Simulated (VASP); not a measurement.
# P in VASP: a series of runs

The runs below take P through single point, with LDA.

Everything below comes from runs of VASP 6.6.1. Logs are shortened: lines on timing, memory, paths and dates and some standing lists are left out, and cuts for length are marked.

## Step 1: The cell of the first run

The cell holds a sheet with vacuum, 4 atoms: a = 3.300 Å, b = 4.600 Å, c = 16.100 Å, α = 90.00°, β = 90.00°, γ = 90.00°.

## Step 2: Single point, LDA

INCAR

```
SYSTEM = P
PREC = Accurate
ENCUT = 400
EDIFF = 1E-6
ISMEAR = 0
SIGMA = 0.03
LREAL = .False.
LASPH = .True.
NELM = 120
ALGO = Normal
ISIF = 2
LWAVE = .False.
LCHARG = .True.
LDIPOL = .True.
IDIPOL = 3
DIPOL = 0.5 0.5 0.500
LELF = .True.
LVHAR = .True.
LVACPOTAV = .True.
NBANDS = 18
GGA_COMPAT = .False.
NELMDL = -8
```

KPOINTS

```
Automatic mesh
0
Gamma
  10 8 1
  0 0 0
```

POSCAR

```
P
1.0
    3.3000000000      0.0000000000      0.0000000000
    0.0000000000      4.6000000000      0.0000000000
    0.0000000000      0.0000000000     16.1000000000
P
4
Direct
    0.0000000000      0.0900000000      0.4347826087
    0.5000000000      0.4100000000      0.4347826087
    0.5000000000      0.5900000000      0.5652173913
    0.0000000000      0.9100000000      0.5652173913
```

Potentials or basis: VASP PAW LDA potentials, release 64 (P).

Launch:

```console
$ cat potpaw_LDA.64/P/POTCAR > POTCAR
$ mpirun -np 1 vasp_std > vasp.out
```

OUTCAR:

```text
SYSTEM = P
   PREC = Accurate
   ENCUT = 400
   EDIFF = 1E-6
   ISMEAR = 0
   LREAL = .False.
   LASPH = .True.
   NELM = 120
   ISIF = 2
   NELMDL = -8

 ion  position               nearest neighbor table
   1  0.000  0.090  0.435-   2 2.21   2 2.21   4 2.26
   2  0.500  0.410  0.435-   1 2.21   1 2.21   3 2.26
   3  0.500  0.590  0.565-   4 2.21   4 2.21   2 2.26
   4  0.000  0.910  0.565-   3 2.21   3 2.21   1 2.26

  LATTYP: Found a simple orthorhombic cell.
 ALAT       =     3.3000000000
 B/A-ratio  =     1.3939393939
 C/A-ratio  =     4.8787878788

  Lattice vectors:

 A1 = (   3.3000000000,   0.0000000000,   0.0000000000)
 A2 = (   0.0000000000,   4.6000000000,   0.0000000000)
 A3 = (   0.0000000000,   0.0000000000,  16.1000000000)

Analysis of symmetry for initial positions (statically):
=====================================================================
 Subroutine PRICEL returns:
 Original cell was already a primitive cell.

 Routine SETGRP: Setting up the symmetry group for a
 simple orthorhombic supercell.

 Subroutine GETGRP returns: Found  8 space group operations
 (whereof  4 operations were pure point group operations)
 out of a pool of  8 trial point group operations.

The static configuration has the point symmetry C_2h.
 The point group associated with its full space group is D_2h.

Analysis of symmetry for dynamics (positions and initial velocities):
=====================================================================
 Subroutine PRICEL returns:
 Original cell was already a primitive cell.

 Routine SETGRP: Setting up the symmetry group for a
 simple orthorhombic supercell.

 Subroutine GETGRP returns: Found  8 space group operations
 (whereof  4 operations were pure point group operations)
 out of a pool of  8 trial point group operations.

The dynamic configuration has the point symmetry C_2h.
 The point group associated with its full space group is D_2h.

 Subroutine INISYM returns: Found  8 space group operations
 (whereof  4 operations are pure point group operations),
 and found     1 'primitive' translations

----------------------------------------------------------------------------------------

                                     Primitive cell

  volume of cell :     244.3980

  direct lattice vectors                    reciprocal lattice vectors
     3.300000000  0.000000000  0.000000000     0.303030303  0.000000000  0.000000000
     0.000000000  4.600000000  0.000000000     0.000000000  0.217391304  0.000000000
     0.000000000  0.000000000 16.100000000     0.000000000  0.000000000  0.062111801

  length of vectors
     3.300000000  4.600000000 16.100000000     0.303030303  0.217391304  0.062111801

  position of ions in fractional coordinates (direct lattice)
     0.000000000  0.090000000  0.434782609
     0.500000000  0.410000000  0.434782609
     0.500000000  0.590000000  0.565217391
     0.000000000  0.910000000  0.565217391

  ion indices of the primitive-cell ions
   primitive index   ion index
                 1           1
                 2           2
                 3           3
                 4           4

----------------------------------------------------------------------------------------

 KPOINTS: Automatic mesh

Automatic generation of k-mesh.
 Grid dimensions read from file:
 generate k-points for:   10    8    1

 Generating k-lattice:

  Cartesian coordinates                     Fractional coordinates (reciprocal lattice)
     0.030303030  0.000000000  0.000000000     0.100000000  0.000000000  0.000000000
     0.000000000  0.027173913  0.000000000     0.000000000  0.125000000  0.000000000
     0.000000000  0.000000000  0.062111801     0.000000000  0.000000000  1.000000000

  Length of vectors
     0.030303030  0.027173913  0.062111801

  Shift w.r.t. Gamma in fractional coordinates (k-lattice)
     0.000000000  0.000000000  0.000000000

 Subroutine IBZKPT returns following result:
 ===========================================

 Found     30 irreducible k-points:

 Following reciprocal coordinates:
            Coordinates               Weight
  0.000000  0.000000  0.000000      1.000000
  0.100000  0.000000  0.000000      2.000000
  0.200000  0.000000  0.000000      2.000000
  0.300000  0.000000  0.000000      2.000000
  0.400000  0.000000  0.000000      2.000000
  0.500000  0.000000  0.000000      1.000000
[... 16 lines left out ...]
  0.400000  0.375000  0.000000      4.000000
  0.500000  0.375000  0.000000      2.000000
 [... further k-points ...]
   k-points           NKPTS =     30   k-points in BZ     NKDIM =     30   number of bands    NBANDS=     18
   number of dos      NEDOS =    301   number of ions     NIONS =      4
   total plane-waves  NPLWV =  77760
   dimension x,y,z NGX =    24 NGY =   30 NGZ =  108
   dimension x,y,z NGXF=    48 NGYF=   60 NGZF=  216
   ions per type =               4
   NGX,Y,Z   is equivalent  to a cutoff of  12.09, 10.84, 11.15 a.u.
   NGXF,Y,Z  is equivalent  to a cutoff of  24.18, 21.68, 22.30 a.u.
 SYSTEM =  P
   PREC   = accura    normal or accurate (medium, high low for compatibility)
   ISTART =      0    job   : 0-new  1-cont  2-samecut
   ICHARG =      2    charge: 1-file 2-atom 10-const
   ISPIN  =      1    spin polarized calculation?
   LNONCOLLINEAR =      F non collinear calculations
   LSORBIT =      F    spin-orbit coupling
   LASPH  =      T    aspherical Exc in radial PAW
   ENCUT  =  400.0 eV  29.40 Ry    5.42 a.u.   5.38  7.50 26.26*2*pi/ulx,y,z
   NELM   =    120;   NELMIN=  2; NELMDL= -8     # of ELM steps
   EDIFF  = 0.1E-05   stopping-criterion for ELM
   LREAL  =      F    real-space projection
   EDIFFG = 0.1E-04   stopping-criterion for IOM
   NSW    =      0    number of steps for IOM
   IBRION =     -1    ionic relax: 0-MD 1-quasi-New 2-CG
   NFREE  =      0    steps in history (QN), initial steepest desc. (CG)
   ISIF   =      2    stress and relaxation
   ISYM   =      2    0-nonsym 1-usesym 2-fastsym
   POTIM  = 0.5000    time-step for ionic-motion
   TEBEG  =    0.0;   TEEND  =   0.0 temperature during run
   PSTRESS=    0.0 pullay stress
   NELECT =      20.0000    total number of electrons
   NUPDOWN=      -1.0000    fix difference up-down
   EMIN   =  10.00;   EMAX   =-10.00  energy-range for DOS
   EFERMI =   0.00;   METHOD = LEGACY
   ISMEAR =     0;   SIGMA  =   0.03  broadening in eV -4-tet -1-fermi 0-gaus
   EFERMI_NEDOS =   21; number of points for ismear=-14 and -15
   IALGO  =     38    algorithm
   IMIX   =      4    mixing-type and parameters
     AMIX     =   0.40;   BMIX     =  1.00
     AMIX_MAG =   1.60;   BMIX_MAG =  1.00
  volume/ion in A,a.u.               =      61.10       412.32
  Fermi-wavevector in a.u.,A,eV,Ry     =   0.710753  1.343129  6.873261  0.505170
  Thomas-Fermi vector in A             =   1.797684
   LORBIT       =      0    0 simple, 1 ext, 2 COOP (PROOUT), +10 PAW based schemes
   GGA     = CA    functional components
   LHFCALC =     F    Hartree Fock is set to
   AEXX    =    0.0000 exact exchange contribution
   IVDW    =     0    specifies the selected vdW correction
   LEPSILON=     F    determine dielectric tensor
   LRPA    =     F    only Hartree local field effects (RPA)
 non-spin polarized calculation
 Gauss-broadening in eV      SIGMA  =   0.03
  energy-cutoff  :      400.00
  volume of cell :      244.40
 maximum number of plane-waves:      4469
 NGX is ok and might be reduce to    24

 dipolmoment           0.000000      0.000000     -0.000000 electrons x Angstroem

 number of electron      20.0000001 magnetization

 dipolmoment           0.000000      0.000000      0.000000 electrons x Angstroem

 Free energy of the ion-electron system (eV)
  ---------------------------------------------------
  ext. energy  EPLUGINS =         0.00000000
  ---------------------------------------------------
  free energy    TOTEN  =       -23.71030271 eV

  energy without entropy =      -23.71030271  energy(sigma->0) =      -23.71030271

 E-fermi :  -1.5644     XC(G=0):  -3.8631

 val. band max:       -1.7031330058   @ k =   0.0000   0.0000   0.0000
 cond. band min:      -0.9183607522   @ k =   0.0000   0.0000   0.0000
 fundamental gap:      0.7847722537
 Fermi energy:        -1.5644440687

 k-point     1 :       0.0000    0.0000    0.0000
  band No.  band energies     occupation
      1     -16.7233      2.00000
      2     -14.2587      2.00000
      3     -10.8496      2.00000
      4      -7.4436      2.00000
      5      -6.3655      2.00000
      6      -6.2805      2.00000
[... 10 lines left out ...]
     17       4.2744      0.00000
     18       4.3032      0.00000

 k-point     2 :       0.1000    0.0000    0.0000
  band No.  band energies     occupation
      1     -16.6042      2.00000
      2     -14.1348      2.00000
      3     -10.8989      2.00000
      4      -7.3530      2.00000
      5      -6.4801      2.00000
      6      -6.1745      2.00000
[... 10 lines left out ...]
     17       3.6858      0.00000
     18       4.2040      0.00000

 k-point     3 :       0.2000    0.0000    0.0000
  band No.  band energies     occupation
      1     -16.2494      2.00000
      2     -13.7641      2.00000
      3     -11.1551      2.00000
      4      -7.1926      2.00000
      5      -7.0976      2.00000
      6      -6.7964      2.00000
[... 10 lines left out ...]
     17       3.4556      0.00000
     18       3.7661      0.00000

 k-point     4 :       0.3000    0.0000    0.0000
  band No.  band energies     occupation
      1     -15.6666      2.00000
      2     -13.1501      2.00000
      3     -11.8227      2.00000
      4      -8.5366      2.00000
      5      -7.2491      2.00000
      6      -6.7471      2.00000
[... 10 lines left out ...]
     17       3.9853      0.00000
     18       4.0825      0.00000

 k-point     5 :       0.4000    0.0000    0.0000
  band No.  band energies     occupation
      1     -14.8724      2.00000
      2     -12.8281      2.00000
      3     -12.2996      2.00000
      4      -9.9501      2.00000
      5      -7.0965      2.00000
      6      -6.5110      2.00000
[... 10 lines left out ...]
     17       4.6906      0.00000
     18       4.8167      0.00000

 k-point     6 :       0.5000    0.0000    0.0000
  band No.  band energies     occupation
      1     -13.9011      2.00000
      2     -13.9011      2.00000
      3     -11.2247      2.00000
      4     -11.2247      2.00000
      5      -6.6925      2.00000
      6      -6.6925      2.00000
[... 10 lines left out ...]
     17       4.9243      0.00000
     18       4.9243      0.00000

 k-point     7 :       0.0000    0.1250    0.0000
  band No.  band energies     occupation
      1     -16.6473      2.00000
      2     -14.3622      2.00000
      3     -10.8810      2.00000
      4      -7.8744      2.00000
      5      -6.1460      2.00000
      6      -5.9555      2.00000
[... 10 lines left out ...]
     17       3.8106      0.00000
     18       3.8998      0.00000

 k-point     8 :       0.1000    0.1250    0.0000
  band No.  band energies     occupation
      1     -16.5286      2.00000
      2     -14.2407      2.00000
      3     -10.9096      2.00000
      4      -7.8180      2.00000
      5      -6.1931      2.00000
      6      -6.1287      2.00000
[... 10 lines left out ...]
     17       3.1977      0.00000
     18       3.8999      0.00000
[... 229 lines left out ...]
     17       3.8070      0.00000
     18       4.2989      0.00000

 k-point    20 :       0.1000    0.3750    0.0000
  band No.  band energies     occupation
      1     -15.9528      2.00000
      2     -15.0022      2.00000
      3     -10.5774      2.00000
      4      -9.4146      2.00000
      5      -5.6596      2.00000
      6      -5.2669      2.00000
[... 10 lines left out ...]
     17       3.9444      0.00000
     18       4.2531      0.00000

 k-point    21 :       0.2000    0.3750    0.0000
  band No.  band energies     occupation
      1     -15.6075      2.00000
      2     -14.6649      2.00000
      3     -10.5563      2.00000
      4      -9.3484      2.00000
      5      -6.9653      2.00000
      6      -6.3694      2.00000
[... 10 lines left out ...]
     17       3.9545      0.00000
     18       4.3487      0.00000

 k-point    22 :       0.3000    0.3750    0.0000
  band No.  band energies     occupation
      1     -15.0483      2.00000
      2     -14.1366      2.00000
      3     -10.8601      2.00000
      4      -9.6953      2.00000
      5      -7.6757      2.00000
      6      -7.1124      2.00000
[... 10 lines left out ...]
     17       4.7136      0.00000
     18       5.0945      0.00000

 k-point    23 :       0.4000    0.3750    0.0000
  band No.  band energies     occupation
      1     -14.3199      2.00000
      2     -13.5646      2.00000
      3     -11.5169      2.00000
      4     -10.6444      2.00000
      5      -7.5075      2.00000
      6      -6.8932      2.00000
[... 10 lines left out ...]
     17       4.5544      0.00000
     18       5.0295      0.00000

 k-point    24 :       0.5000    0.3750    0.0000
  band No.  band energies     occupation
      1     -13.6011      2.00000
      2     -13.6011      2.00000
      3     -11.5312      2.00000
      4     -11.5312      2.00000
      5      -6.8578      2.00000
      6      -6.8578      2.00000
[... 10 lines left out ...]
     17       4.4964      0.00000
     18       4.4964      0.00000

 [... further k-points ...]

------------------------ aborting loop because EDIFF is reached ----------------------------------------

  FORCE on cell =-STRESS in cart. coord.  units (eV):
  Direction    XX          YY          ZZ          XY          YZ          ZX
  --------------------------------------------------------------------------------------
  -------------------------------------------------------------------------------------
  Total       -2.0550662     -1.4630537     -0.8608134      0.0000000      0.0000000      0.0000000
  in kB      -13.4722068     -9.5912055     -5.6431544      0.0000000      0.0000000      0.0000000
  external PRESSURE =      -9.5688556 kB  Pullay stress =       0.0000000 kB

 VOLUME and BASIS-vectors are now :
 -----------------------------------------------------------------------------
  energy-cutoff  :      400.00
  volume of cell :      244.40
      direct lattice vectors                 reciprocal lattice vectors
     3.300000000  0.000000000  0.000000000     0.303030303  0.000000000  0.000000000
     0.000000000  4.600000000  0.000000000     0.000000000  0.217391304  0.000000000
     0.000000000  0.000000000 16.100000000     0.000000000  0.000000000  0.062111801

 POSITION                                       TOTAL-FORCE (eV/Angst)
 -----------------------------------------------------------------------------------
      0.00000      0.41400      7.00000        -0.000000     -0.036119      0.203178
      1.65000      1.88600      7.00000        -0.000000      0.036119      0.203178
      1.65000      2.71400      9.10000         0.000000     -0.036119     -0.203178
      0.00000      4.18600      9.10000        -0.000000      0.036119     -0.203178
 -----------------------------------------------------------------------------------
    total drift:                               -0.000000      0.000000      0.000000

  FREE ENERGIE OF THE ION-ELECTRON SYSTEM (eV)
  ---------------------------------------------------
  free  energy   TOTEN  =       -23.7103027143 eV

  energy  without entropy=      -23.7103027143  energy(sigma->0) =      -23.71030271

 vacuum level on the upper side and lower side of the slab         3.489         3.489
```

Run time: 1.7 min. Hardware: 1 thread of Intel Xeon 8481C, shared host; peak memory 0.23 GiB.

Results:

```
Free energy            : -23.7103 eV
Largest force          : 0.206 eV/Å
Band gap on the k mesh : 0.78 eV
```

Forces in eV/Å, atoms in the order of the input:
```
P    0.000 -0.036  0.203
P    0.000  0.036  0.203
P    0.000 -0.036 -0.203
P    0.000  0.036 -0.203
```

## Step 3: Single point, LDA

This run uses another cell than the first one.

Changes to INCAR since step 2:

```diff
@@ -15,3 +15,3 @@
 IDIPOL = 3
-DIPOL = 0.5 0.5 0.500
+DIPOL = 0.5 0.5 0.287
 LELF = .True.
```

KPOINTS is that of step 2.

POSCAR

```
P
1.0
    3.2706078117      0.0000000000      0.0000000000
    0.0000000000      4.3658411503      0.0000000000
    0.0000000000      0.0000000000     27.9999999997
P
4
Direct
    0.0000000000      0.0810078901      0.2497825433
    0.5000000000      0.4189921099      0.2497825433
    0.5000000000      0.5810078901      0.3252174567
    0.0000000000      0.9189921099      0.3252174567
```

Potentials or basis: VASP PAW LDA potentials, release 64 (P).

Launch:

```console
$ cat potpaw_LDA.64/P/POTCAR > POTCAR
$ mpirun -np 1 vasp_std > vasp.out
```

It took 3 min on 1 thread of Intel Xeon 8481C, shared host; peak memory 0.32 GiB.

It converged, with:

```
Free energy            : -23.7600 eV
Largest force          : 0.048 eV/Å
Band gap on the k mesh : 0.58 eV
```

Forces on the atoms (eV/Å):
```
P    0.000  0.034  0.034
P    0.000 -0.034  0.034
P    0.000  0.034 -0.034
P    0.000 -0.034 -0.034
```

Levels at points of the mesh, in eV from the valence-band top:
| k point | band 6 | band 7 | band 8 | band 9 | band 10 | band 11 | band 12 | band 13 | band 14 | band 15 |
| --- | --- | --- | --- | --- | --- | --- | --- | --- | --- | --- |
| (0.00, 0.00, 0.00) | -4.43 | -3.57 | -2.04 | -1.81 | 0.00 | 0.58 | 1.45 | 2.72 | 3.52 | 4.36 |
| (0.50, 0.00, 0.00) | -4.88 | -2.80 | -2.80 | -2.11 | -2.11 | 1.21 | 1.21 | 1.78 | 1.78 | 3.45 |
| (0.00, 0.50, 0.00) | -3.24 | -2.62 | -2.62 | -1.01 | -1.01 | 2.08 | 2.08 | 3.41 | 3.41 | 3.54 |
| (0.50, 0.50, 0.00) | -5.17 | -5.05 | -5.05 | -1.39 | -1.39 | 2.31 | 2.31 | 4.38 | 4.38 | 5.67 |
